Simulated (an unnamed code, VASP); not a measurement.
## Two plane-wave programs on SnO2

```
Sn O
1.0
     4.72127    0.08852    0.00000
     0.08858    4.72425    0.00000
     0.00000    0.00000    3.19002
Sn O
2 4
Direct
  0.50000 0.50000 0.50000
  0.00000 0.00000 0.00000
  0.30557 0.30657 0.00000
  0.80557 0.19343 0.50000
  0.19443 0.80657 0.50000
  0.69443 0.69343 0.00000
```

Change from the starting cell: strain +0.0375 x Voigt [0, 0, 0, 0, 0, 1], atoms carried along.

Alike in both runs: task single point; functional LDA; k mesh 6 × 6 × 8; occupations gaussian, width 0.05 eV; no spin polarisation.

```csv
,VASP,unnamed code
version,VASP 6.6.1,unnamed code
potentials or method,"VASP PAW LDA potentials, release 64 (Sn_d, O)","scalar-relativistic, plane waves, PAW"
plane-wave cutoff (eV),520,420
valence electrons in the cell,52,52
```

|  | VASP | unnamed code | unnamed code less VASP |
| --- | --- | --- | --- |
| gap on the k mesh at the Fermi level (eV) | 1.19 | 1.16 | -0.035 |
| least direct gap on the mesh (eV) | 1.19 | 1.16 | -0.035 |
| pressure (GPa) | 1.4 | 0.4 | -1.06 |
| traceless stress, the component that is largest in VASP (GPa) | -7.87 | -7.80 | +0.072 |
| rms of the force components (eV/Å) | 0.063 | 0.063 | -0.0004 |

LDA's correlation is that of Perdew and Zunger in VASP and of Perdew and Wang (1992) in the unnamed code. Atom by atom the forces differ by 0.010 eV/Å (rms over components).

Cost of the runs:

|  | VASP | unnamed code |
| --- | --- | --- |
| wall time | not given | 31 s |
| run on | 1 core | 1 thread |
| processor | Intel Xeon 6975P-C (Granite Rapids) | Intel Xeon at 2.5 GHz (Skylake/Cascade Lake) |
| launch command | `mpirun -np 1 vasp_std > vasp.out` | `dft run input.yaml --threads 1 --pin off --max-ram 2560MiB --backend cpu --events-out ev --progress --plain --runs-dir out` |

Each time is that of a single run on a host shared with other jobs, which can slow it. A time includes anything else that the run computed. The unnamed code was a development build. These times show the scale of the cost.
